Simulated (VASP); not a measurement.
A run of VASP 6.6.1 is set up as follows.

Contents of INCAR:

```
SYSTEM = NaFeO3
PREC = Accurate
ENCUT = 600
EDIFF = 1E-6
ISMEAR = -1
SIGMA = 0.1
LREAL = .FALSE.
LASPH = .TRUE.
NELM = 200
ALGO = Normal
ISIF = 2
LWAVE = .FALSE.
LCHARG = .TRUE.
ISPIN = 2
MAGMOM = 0 3.5 0 0 0
LORBIT = 11
LMAXMIX = 4
LDAU = .TRUE.
LDAUTYPE = 1
LDAUL = -1 2 -1
LDAUU = 0 4.9 0
LDAUJ = 0 0.9 0
LDAUPRINT = 1
GGA = CA
LELF = .TRUE.
LVHAR = .TRUE.
NBANDS = 28
GGA_COMPAT = .FALSE.
```

Contents of KPOINTS:

```
Automatic mesh
0
G
  4 4 4
  0 0 0
```

Contents of POSCAR:

```
NaFeO3
1.0
    3.8304810000      0.0000000000      0.0000000000
    0.0000000000      3.8304810000      0.0000000000
    0.0000000000      0.0000000000      3.8304810000
Na Fe O
1 1 3
Direct
    0.0000000000      0.0000000000      0.0000000000
    0.5000000000      0.5000000000      0.5000000000
    0.5000000000      0.5000000000      0.0000000000
    0.5000000000      0.0000000000      0.5000000000
    0.0000000000      0.5000000000      0.5000000000
```

Potentials or basis: VASP PAW LDA potentials, release 64 (Na_pv, Fe, O).

The run is started by

```bash
$ cat potpaw_LDA.64/Na_pv/POTCAR potpaw_LDA.64/Fe/POTCAR potpaw_LDA.64/O/POTCAR > POTCAR
$ mpirun -np 1 vasp_std > vasp.out
```

(1) Estimate the site moments.

(2) Predict the net moment.

(3) Predict the pressure.

Results:

(1) Na +0.00; Fe +3.38; O +0.22 μB.

(2) 4.24 μB per cell.

(3) -16.1 GPa.

Caveat: the k points lie up to 0.41 Å⁻¹ apart; a cell with one magnetic atom can't hold antiferromagnetic order, which such compounds often take.

Cost: the LDA+U single point behind this (5 atoms in its input) took 59 s on one MPI rank of Intel Xeon (Emerald Rapids). The host was shared, so the time is rough.
